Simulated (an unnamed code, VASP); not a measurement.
# TaS2 in VASP and in the unnamed code

File INCAR:

```
SYSTEM = TaS2
AGGAC = 1.0
AGGAX = 1.0
ALDAC = 0.0
ALDAX = 1.0
ALGO = Normal
EDIFF = 1E-6
ENCUT = 500
GGA = B5
GGA_COMPAT = .FALSE.
ISIF = 2
ISMEAR = -1
IVDW = 13
LASPH = .TRUE.
LCHARG = .FALSE.
LREAL = .FALSE.
LWAVE = .FALSE.
NBANDS = 18
NELM = 120
PREC = Accurate
SIGMA = 0.05
VDW_A1 = 0.44488865
VDW_A2 = 4.0933009
VDW_S6 = 1.0
VDW_S8 = 2.34076671
```

The input KPOINTS:

```
k-points
0
G
  9 9 5
  0 0 0
```

POSCAR

```
TaS2
1.0
    3.4157029551      0.0000000000      0.0000000000
   -1.7078514776      2.9580855309      0.0000000000
    0.0000000000      0.0000000000      5.9749311394
Ta S
1 2
Direct
    0.0000000000      0.0000000000      0.0000000000
    0.6666666667      0.3333333333      0.7500000000
    0.3333333333      0.6666666667      0.2500000000
```

Contents of input.yaml:

```yaml
crystal:
  lattice:
    - [3.4157029551, 0.0, 0.0]
    - [-1.7078514776, 2.9580855309, 0.0]
    - [0.0, 0.0, 5.9749311394]
  atoms:
    - { symbol: Ta, position: [0.0, 0.0, 0.0] }
    - { symbol: S, position: [0.6666666667, 0.3333333333, 0.75] }
    - { symbol: S, position: [0.3333333333, 0.6666666667, 0.25] }
hamiltonian:
  xc: blyp
  pseudopotentials: { kind: paw }
  dispersion: d4
kpoints:
  mp_grid: { grid: [9, 9, 5] }
scf:
  occupations: { method: fermi_dirac, width: 0.05 }
output:
  forces: true
  stress: true
  eigenvalues: true
  write_density: true
  write_potential: true
  elf: true
  volumetric_format: npy
```

Alike in both runs: task single point; functional BLYP; dispersion D4; k mesh 9 × 9 × 5; occupations fermi-dirac, width 0.05 eV; no spin polarisation.

|  | VASP | unnamed code |
| --- | --- | --- |
| version | VASP 6.6.1 | unnamed code |
| potentials or method | VASP PAW PBE potentials, release 64 (Ta_pv, S) | unnamed-code PAW |
| plane-wave cutoff (eV) | 500 | 420 |
| valence electrons in the cell | 23 | 25 |

|  | VASP | unnamed code | unnamed code less VASP |
| --- | --- | --- | --- |
| gap on the k mesh at the Fermi level (eV) | none | none | - |
| pressure (GPa) | 1.6 | 1.3 | -0.27 |
| traceless stress, the component that is largest in VASP (GPa) | 0.90 | 0.89 | -0.004 |
| rms of the force components (eV/Å) | 0.268 | 0.248 | -0.0199 |

VASP's potentials were made for PBE, not for BLYP. Atom by atom the forces differ by 0.020 eV/Å (rms over components). A gap of «none» marks a metal or a gap that the smearing closes. VASP's potentials hold 23 valence electrons a cell and the unnamed code's 25, so a difference there can come from the potentials and not from the codes.

Spin-orbit coupling is off throughout.

How long it took:

- unnamed code: 1.4 s of wall time on 2 threads of an Intel Xeon Platinum 8488C (Sapphire Rapids), started by `dft run input.yaml --threads 2 --pin off --max-ram 5120MiB --backend cpu --events-out ev --progress --plain --runs-dir out`.

Each run was timed once on a shared host, so it is rough. A run may also have computed things that aren't shown. The unnamed code was a development build. These times show the scale of the cost.
